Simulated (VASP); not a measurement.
# HfTi2Ge3 (P6/mmm) in VASP: a series of runs, part 2 of 2

VASP 6.6.1. Earlier steps stand in the parts before.

## Step 3: Single point, PBE

This run uses another cell than the first one, of 17.89 Å³/atom.

File INCAR:

```
PREC = Accurate ; ENCUT = 500
EDIFF = 1E-6 ; ISMEAR = 0
SIGMA = 0.2 ; LREAL = False
LASPH = True ; NELM = 120
ALGO = Normal ; ISIF = 2
LWAVE = False ; LCHARG = False
GGA = PE ; NBANDS = 47
GGA_COMPAT = False
```

File KPOINTS:

```
regular mesh
0
Gamma
  4 4 4
```

File POSCAR:

```
HfTi2Ge3
1.0
    5.4044126956      0.0000000028      0.0000000000
   -2.7022063503      4.6803586856      0.0000000000
    0.0000000000      0.0000000000      4.2431513826
Hf Ti Ge
1 2 3
Direct
    0.0000000000      0.0000000000      0.0000000000
    0.3333333333      0.6666666667      0.0000000000
    0.6666666667      0.3333333333      0.0000000000
    0.5000000000      0.0000000000      0.5000000000
    0.5000000000      0.5000000000      0.5000000000
    0.0000000000      0.5000000000      0.5000000000
```

Potentials or basis: VASP PAW PBE potentials, release 64 (Hf_pv, Ti_sv, Ge_d).

Started as:

```console
$ cat potpaw_PBE.64/Hf_pv/POTCAR potpaw_PBE.64/Ti_sv/POTCAR potpaw_PBE.64/Ge_d/POTCAR > POTCAR
$ mpirun -np 1 vasp_std > vasp.out
```

OUTCAR:

```text
PREC = Accurate
   ENCUT = 500
   EDIFF = 1E-6
   ISMEAR = 0
   LREAL = False
   LASPH = True
   NELM = 120
   ISIF = 2
   GGA = PE

 ion  position               nearest neighbor table
   1  0.000  0.000  0.000-   2 3.12   3 3.12   3 3.12   2 3.12   3 3.12   2 3.12
   2  0.333  0.667  0.000-   6 2.63   6 2.63   4 2.63   4 2.63   5 2.63   5 2.63   1 3.12   1 3.12
                             1 3.12
   3  0.667  0.333  0.000-   6 2.63   6 2.63   4 2.63   4 2.63   5 2.63   5 2.63   1 3.12   1 3.12
                             1 3.12
   4  0.500  0.000  0.500-   2 2.63   3 2.63   2 2.63   3 2.63   6 2.70   6 2.70   5 2.70   5 2.70

   5  0.500  0.500  0.500-   2 2.63   3 2.63   2 2.63   3 2.63   6 2.70   6 2.70   4 2.70   4 2.70

   6  0.000  0.500  0.500-   2 2.63   3 2.63   2 2.63   3 2.63   5 2.70   5 2.70   4 2.70   4 2.70

  LATTYP: Found a hexagonal cell.
 ALAT       =     5.4044126956
 C/A-ratio  =     0.7851271954

  Lattice vectors:

 A1 = (   5.4044126956,   0.0000000028,   0.0000000000)
 A2 = (  -2.7022063503,   4.6803586856,   0.0000000000)
[... 173 lines left out ...]

 val. band max:        7.5396718006   @ k =   0.0000   0.0000   0.2500
 cond. band min:       7.7248839326   @ k =   0.2500   0.0000   0.0000
 fundamental gap:      0.1852121321
 Fermi energy:         7.5595757988

 k-point     1 :       0.0000    0.0000    0.0000
  band No.  band energies     occupation
      1     -49.2006      2.00000
      2     -49.1734      2.00000
      3     -25.6179      2.00000
      4     -25.5910      2.00000
      5     -25.5043      2.00000
      6     -25.5043      2.00000
[... 589 lines left out ...]
     46      10.1316      0.00000
     47      10.6652      0.00000

------------------------ aborting loop because EDIFF is reached ----------------------------------------

  FORCE on cell =-STRESS in cart. coord.  units (eV):
  Direction    XX          YY          ZZ          XY          YZ          ZX
  --------------------------------------------------------------------------------------
  -------------------------------------------------------------------------------------
  Total       -0.0951446     -0.0951446      0.0760468      0.0000000     -0.0000000      0.0000000
  in kB       -1.4202944     -1.4202944      1.1352072      0.0000000     -0.0000000      0.0000000
  external PRESSURE =      -0.5684605 kB  Pullay stress =       0.0000000 kB

 VOLUME and BASIS-vectors are now :
 -----------------------------------------------------------------------------
  energy-cutoff  :      500.00
  volume of cell :      107.33
      direct lattice vectors                 reciprocal lattice vectors
     5.404412696  0.000000003  0.000000000     0.185033982  0.106829419  0.000000000
    -2.702206350  4.680358686  0.000000000    -0.000000000  0.213658838  0.000000000
     0.000000000  0.000000000  4.243151383     0.000000000  0.000000000  0.235673892

 POSITION                                       TOTAL-FORCE (eV/Angst)
 -----------------------------------------------------------------------------------
      0.00000      0.00000      0.00000        -0.000000      0.000000      0.000000
     -0.00000      3.12024      0.00000        -0.000000     -0.000000      0.000000
      2.70221      1.56012      0.00000         0.000000      0.000000     -0.000000
      2.70221      0.00000      2.12158        -0.000000      0.000000      0.000000
      1.35110      2.34018      2.12158        -0.000000      0.000000      0.000000
     -1.35110      2.34018      2.12158        -0.000000      0.000000      0.000000
 -----------------------------------------------------------------------------------
    total drift:                               -0.000000     -0.000000     -0.000000

  FREE ENERGIE OF THE ION-ELECTRON SYSTEM (eV)
  ---------------------------------------------------
  free  energy   TOTEN  =       -40.6902757176 eV

  energy  without entropy=      -40.6378850624  energy(sigma->0) =      -40.66408039
```

OSZICAR:

```text
N       E                     dE             d eps       ncg     rms          rms(c)
DAV:   1     0.903630060311E+03    0.90363E+03   -0.35494E+04  1428   0.366E+03
DAV:   2     0.126640156984E+03   -0.77699E+03   -0.75589E+03  1128   0.922E+02
DAV:   3    -0.258689354628E+02   -0.15251E+03   -0.14864E+03  1364   0.246E+02
DAV:   4    -0.436656349775E+02   -0.17797E+02   -0.17442E+02  1696   0.776E+01
DAV:   5    -0.446312940719E+02   -0.96566E+00   -0.96396E+00  1545   0.156E+01    0.340E+01
DAV:   6    -0.414052479792E+02    0.32260E+01   -0.23310E+01  1532   0.243E+01    0.200E+01
DAV:   7    -0.414205365592E+02   -0.15289E-01   -0.11486E+01  1569   0.168E+01    0.167E+01
DAV:   8    -0.406932814411E+02    0.72726E+00   -0.38198E+00  1428   0.131E+01    0.693E+00
DAV:   9    -0.406978052298E+02   -0.45238E-02   -0.30974E-01  1587   0.263E+00    0.130E+00
DAV:  10    -0.406900664061E+02    0.77388E-02   -0.84603E-02  1443   0.201E+00    0.115E+00
DAV:  11    -0.406905518992E+02   -0.48549E-03   -0.76482E-03  1553   0.503E-01    0.245E-01
DAV:  12    -0.406902672766E+02    0.28462E-03   -0.17005E-03  1523   0.260E-01    0.942E-02
DAV:  13    -0.406902760347E+02   -0.87581E-05   -0.17778E-04  1314   0.997E-02    0.274E-02
DAV:  14    -0.406902751473E+02    0.88740E-06   -0.28630E-05  1616   0.409E-02    0.506E-03
DAV:  15    -0.406902757176E+02   -0.57030E-06   -0.16168E-06   956   0.794E-03
   1 F= -.40690276E+02 E0= -.40664080E+02  d E =-.523907E-01
```

stdout:

```text
POSCAR found type information on POSCAR HfTiGe
 POSCAR found :  3 types and       6 ions
 scaLAPACK will be used
 LDA part: xc-table for (Slater+PW92), standard interpolation
 POSCAR, INCAR and KPOINTS ok, starting setup
 FFT: planning ... GRIDC
 FFT: planning ... GRID_SOFT
 FFT: planning ... GRID
 WAVECAR not read
 entering main loop
```

Wall time 41 s (1 thread of Intel Xeon 8481C, shared host); peak memory 0.24 GiB.

What came out:

| Property | Result |
| --- | --- |
| Free energy | -40.6903 eV |
| Pressure | -0.1 GPa |
| Band gap on the k mesh | zero (bands 38 and 39 overlap by 0.45 eV) |

Stress tensor (GPa, compression positive):
```
-0.14  0.00  0.00
 0.00 -0.14  0.00
 0.00  0.00  0.11
```

Caveat: the k points lie up to 0.37 Å⁻¹ apart; spin-orbit coupling is left out, which moves the levels of the heavy elements.

## Step 4: Single point, PBE

This run uses another cell than the first one, of 18.52 Å³/atom.

File INCAR:

```
PREC = Accurate
ENCUT = 500
EDIFF = 1E-6
ISMEAR = 0
SIGMA = 0.2
LREAL = F
LASPH = T
NELM = 120
ALGO = Normal
ISIF = 2
LWAVE = F
LCHARG = F
GGA = PE
NBANDS = 47
GGA_COMPAT = F
```

KPOINTS is that of step 3.

File POSCAR:

```
HfTi2Ge3
1.0
    5.5932014038      0.0000000031      0.0000000000
   -2.7966007046      4.8438545026      0.0000000000
    0.0000000000      0.0000000000      4.1017153068
Hf Ti Ge
1 2 3
Direct
    0.0000000000      0.0000000000      0.0000000000
    0.3333333333      0.6666666667      0.5000000000
    0.6666666667      0.3333333333      0.5000000000
    0.5000000000      0.0000000000      0.0000000000
    0.0000000000      0.5000000000      0.0000000000
    0.5000000000      0.5000000000      0.0000000000
```

Started as:

```console
$ cat potpaw_PBE.64/Hf_pv/POTCAR potpaw_PBE.64/Ti_sv/POTCAR potpaw_PBE.64/Ge_d/POTCAR > POTCAR
$ mpirun -np 1 vasp_std > vasp.out
```

Run time: 77 s. Hardware: 1 thread of Intel Xeon 8481C, shared host; peak memory 0.25 GiB.

It converged, with:

```yaml
Free_energy: -40.8345 eV
Pressure: 0.4 GPa
Band_gap_on_the_k_mesh: zero (bands 38 and 39 overlap by 0.14 eV)
```

Stress tensor (GPa, compression positive):
```
0.28 0.00 0.00
0.00 0.28 0.00
0.00 0.00 0.71
```

Levels at points of the mesh, in eV from the Fermi level:
| k point | band 36 | band 37 | band 38 | band 39 | band 40 | band 41 |
| --- | --- | --- | --- | --- | --- | --- |
| (0.00, 0.00, 0.00) | -1.97 | 0.07 | 0.07 | 0.37 | 0.37 | 0.69 |
| (0.50, 0.00, 0.00) | -1.66 | -1.61 | -0.82 | 0.82 | 1.16 | 1.17 |
| (0.00, 0.00, 0.50) | -1.23 | -1.23 | -0.10 | 0.52 | 1.42 | 1.42 |
| (0.50, 0.00, 0.50) | -0.96 | -0.78 | -0.70 | 0.23 | 0.44 | 0.45 |

Caveat: the k points lie up to 0.38 Å⁻¹ apart; spin-orbit coupling is left out, which moves the levels of the heavy elements.

## Step 5: Single point, PBE

This run uses another cell than the first one, of 18.23 Å³/atom.

File INCAR:

```
ALGO = Normal
EDIFF = 1E-6
ENCUT = 500
GGA = PE
GGA_COMPAT = False
ISIF = 2
ISMEAR = 0
LASPH = True
LCHARG = False
LREAL = False
LWAVE = False
NBANDS = 47
NELM = 120
PREC = Accurate
SIGMA = 0.2
```

File KPOINTS:

```
k-points
0
Gamma
  4 4 3
```

File POSCAR:

```
HfTi2Ge3
1.0
    4.9099073091      0.0000000030      0.0000000000
   -2.4549536571      4.2521044584      0.0000000000
    0.0000000000      0.0000000000      5.2383089407
Hf Ti Ge
1 2 3
Direct
    0.0000000000      0.0000000000      0.5000000000
    0.3333333333      0.6666666667      0.0000000000
    0.6666666667      0.3333333333      0.0000000000
    0.3333333333      0.6666666667      0.5000000000
    0.6666666667      0.3333333333      0.5000000000
    0.0000000000      0.0000000000      0.0000000000
```

Started as:

```console
$ cat potpaw_PBE.64/Hf_pv/POTCAR potpaw_PBE.64/Ti_sv/POTCAR potpaw_PBE.64/Ge_d/POTCAR > POTCAR
$ mpirun -np 1 vasp_std > vasp.out
```

Wall time 46 s (1 thread of Intel Xeon 8481C, shared host); peak memory 0.23 GiB.

The run converged. Its results:

```
Free energy            : -40.1373 eV
Pressure               : -0.2 GPa
Band gap on the k mesh : zero (bands 38 and 39 overlap by 0.60 eV)
```

Stress tensor (GPa, compression positive):
```
-0.20  0.00  0.00
 0.00 -0.20  0.00
 0.00  0.00 -0.12
```

Levels at points of the mesh, in eV from the Fermi level:
```tsv
k point	band 33	band 34	band 35	band 36	band 37	band 38	band 39	band 40	band 41	band 42
(0.00, 0.00, 0.00)	-2.62	-2.62	-0.10	-0.10	0.18	0.18	0.29	0.62	0.62	1.78
(0.50, 0.00, 0.00)	-2.36	-2.34	-1.21	-1.18	-0.68	-0.05	0.85	1.03	1.69	1.79
```

Caveat: the k points lie up to 0.40 Å⁻¹ apart, too coarse for converged energies and pressures of a metal; spin-orbit coupling is left out, which moves the levels of the heavy elements.

## Step 6: Overview

| cell | k mesh | gap on the mesh (eV) | pressure (GPa) |
| --- | --- | --- | --- |
| a = 4.429, b = 4.429, c = 10.088 Å, angles 90.0, 90.0, 120.0°, 6 atoms, atomic positions A | 4 × 4 × 3 | none | 0.0 |
| a = 5.404, b = 5.404, c = 4.243 Å, angles 90.0, 90.0, 120.0°, 6 atoms, atomic positions B | 4 × 4 × 4 | none | -0.1 |
| a = 5.593, b = 5.593, c = 4.102 Å, angles 90.0, 90.0, 120.0°, 6 atoms, atomic positions C | 4 × 4 × 4 | none | 0.4 |
| a = 4.910, b = 4.910, c = 5.238 Å, angles 90.0, 90.0, 120.0°, 6 atoms, atomic positions D | 4 × 4 × 3 | none | -0.2 |

Alike in all rows: task single point; level PBE; potentials or basis VASP PAW PBE potentials, release 64 (Hf_pv, Ti_sv, Ge_d); no spin polarisation; cutoff (eV) 500; smearing gaussian 0.2 eV.

Caveats: all runs use coarse meshes; spin-orbit coupling is left out, which moves the levels of the heavy elements.

Absolute energies hang on the potentials; compare differences alone.

The gap in the log of VASP goes by the Fermi energy; the results here count the filled bands.